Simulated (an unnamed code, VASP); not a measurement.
# Ge: VASP beside the unnamed code

The input POSCAR:

```
Ge
1.0
    3.9976152111      0.0000000000      0.0000000000
   -1.9988076055      3.4620363274      0.0000000000
    0.0000000000      0.0000000000      6.3950349299
Ge
4
Direct
    0.3333333333      0.6666666667     -0.0016126990
    0.6666666667      0.3333333333      0.4983873010
    0.3333333333      0.6666666667      0.3766126990
    0.6666666667      0.3333333333      0.8766126990
```

INCAR.step1

```
ALGO = Normal ; EDIFF = 1E-4
ENCUT = 520 ; GGA = PE
ISMEAR = -1 ; LASPH = T
LCHARG = F ; LREAL = F
LWAVE = T ; NBANDS = 36
NELM = 80 ; PREC = Accurate
SIGMA = 0.02
```

The input INCAR.step2:

```
ALGO = Normal ; EDIFF = 1E-6
ENCUT = 520 ; ISIF = 2
ISMEAR = -1 ; ISTART = 1
LASPH = T ; LCHARG = F
LMIXTAU = T ; LREAL = F
LWAVE = F ; METAGGA = R2SCAN
NBANDS = 36 ; NELM = 80
PREC = Accurate ; SIGMA = 0.02
```

File KPOINTS:

```
k-points
0
Gamma
  12 12 4
```

Input for the unnamed code:

```yaml
crystal:
  lattice:
    - [3.9976152111, 0.0, 0.0]
    - [-1.9988076055, 3.4620363274, 0.0]
    - [0.0, 0.0, 6.3950349299]
  atoms:
    - { symbol: Ge, position: [0.3333333333, 0.6666666667, -0.001612699] }
    - { symbol: Ge, position: [0.6666666667, 0.3333333333, 0.498387301] }
    - { symbol: Ge, position: [0.3333333333, 0.6666666667, 0.376612699] }
    - { symbol: Ge, position: [0.6666666667, 0.3333333333, 0.876612699] }
kpoints:
  mp_grid: { grid: [12, 12, 4] }
  band_path:
    path:
      - [0.0, 0.0, 0.0]
      - [0.5, 0.0, 0.0]
      - [0.3333333333, 0.3333333333, 0.0]
      - [0.0, 0.0, 0.5]
      - [0.5, 0.0, 0.5]
      - [0.3333333333, 0.3333333333, 0.5]
      - [-0.001953, 0.000977, 0.203776]
    npoints: 1
hamiltonian:
  xc: r2scan
scf:
  occupations: { method: fermi_dirac, width: 0.02 }
  n_extra_bands: 5
output:
  forces: true
  stress: true
  eigenvalues: true
```

Change from the starting cell: uniaxial_z strain -3.0%.

Alike in both runs: task single point; functional r2SCAN; k mesh 12 × 12 × 4; occupations fermi-dirac, width 0.02 eV; no spin polarisation.

```csv
,VASP,unnamed code
version,VASP 6.6.1,unnamed code
potentials or method,"VASP PAW PBE potentials, release 64 (Ge_d)","plane waves, PAW"
plane-wave cutoff (eV),520,500
valence electrons in the cell,56,56
```

The unnamed code gave:

* pressure (GPa): 2.5
* traceless stress, the component that is largest in VASP (GPa): 3.47

Q: What did VASP give for the same quantities?

A: Pressure (GPa): 2.5; traceless stress, the component that is largest in VASP (GPa): 3.45.

VASP's potentials were made for PBE, not for r2SCAN.

Run times:

|  | VASP | unnamed code |
| --- | --- | --- |
| wall time | not given | 7.2 s |
| run on | 1 core | 2 threads |
| processor | Intel Xeon 6975P-C (Granite Rapids) | AMD EPYC 7R13 (Zen 3) |
| launch command | `mpirun -np 1 vasp_std > vasp.out` | `dft run input.yaml --threads 2 --pin off --max-ram 20275MiB --backend cpu --events-out ev --progress --plain --runs-dir out` |

Each run was timed once on a shared host, so it is rough. A time includes anything else that the run computed. The unnamed code was a development build. These times show the scale of the cost.
